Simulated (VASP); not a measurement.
A run of VASP 6.6.1:

INCAR

```
SYSTEM = Pt
PREC = Accurate
ENCUT = 500
EDIFF = 1E-7
ISMEAR = 1
SIGMA = 0.05
LREAL = .False.
LASPH = .True.
NELM = 120
ALGO = Normal
ISIF = 8
LWAVE = .False.
LCHARG = .False.
GGA = PS
IBRION = 2
NSW = 80
EDIFFG = -0.02
GGA_COMPAT = .False.
NELMIN = 4
```

KPOINTS

```
Automatic mesh
0
Gamma
  20 20 20
  0 0 0
```

Contents of POSCAR:

```
Pt
1.0
    0.0000000000      1.9609000000      1.9609000000
    1.9609000000      0.0000000000      1.9609000000
    1.9609000000      1.9609000000      0.0000000000
Pt
1
Direct
    0.0000000000      0.0000000000      0.0000000000
```

Potentials or basis: VASP PAW PBE potentials, release 64 (Pt).

Command:

```sh
$ cat potpaw_PBE.64/Pt/POTCAR > POTCAR
$ mpirun -np 1 vasp_std > vasp.out
```

Hardware: 1 thread of Intel Xeon 8259CL (shared host).

Estimate the wall time of this run.

Run time: 86 s on 1 thread of Intel Xeon 8259CL (shared host), peak memory 0.16 GiB. Counts: scf iterations 26, k points 256, ion steps 3.
